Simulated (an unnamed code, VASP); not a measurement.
**Two plane-wave programs on Si**

```
CELL_PARAMETERS angstrom
-3.27316 3.27316 3.27316
3.27316 -3.27316 3.27316
3.27316 3.27316 -3.27316
ATOMIC_POSITIONS crystal
Si 0.20551 0.20551 0.20551
Si 0.50000 0.00000 0.29449
Si 0.29449 0.50000 0.00000
Si 0.00000 0.29449 0.50000
Si 0.79449 0.79449 0.79449
Si 0.50000 0.00000 0.70551
Si 0.70551 0.50000 0.00000
Si 0.00000 0.70551 0.50000
```

Change from the starting cell: volume scaled by 0.96, ions relaxed.

Alike in both runs: functional PBE; k mesh 10 × 10 × 10; occupations fermi-dirac, width 0.05 eV; no spin polarisation.

The unnamed code relaxed the structure, and its values are those at the end. VASP's run is a single point on that final structure, the one shown.

```csv
,VASP,unnamed code
version,VASP 6.6.1,unnamed code
potentials or method,"VASP PAW PBE potentials, release 64 (Si)","plane-wave PAW, scalar-relativistic"
plane-wave cutoff (eV),520,420
valence electrons in the cell,32,32
```

|  | VASP | unnamed code | unnamed code less VASP |
| --- | --- | --- | --- |
| pressure (GPa) | 4.7 | 4.8 | +0.09 |
| rms of the force components (eV/Å) | 0.002 | 0.003 | +0.0013 |

The unnamed code's warnings: stress scf threshold loose.

Cost of the runs:

- unnamed code: 25 s of wall time on 1 thread of an Intel Xeon 6975P-C (Granite Rapids), started by `dft run input.yaml --threads 1 --pin off --max-ram 3072MiB --backend cpu --events-out ev --progress --plain --runs-dir out`.

Each time is that of a single run on a host shared with other jobs, which can slow it. The unnamed code's time covers its whole relaxation, of 3 steps. The unnamed code was a development build.
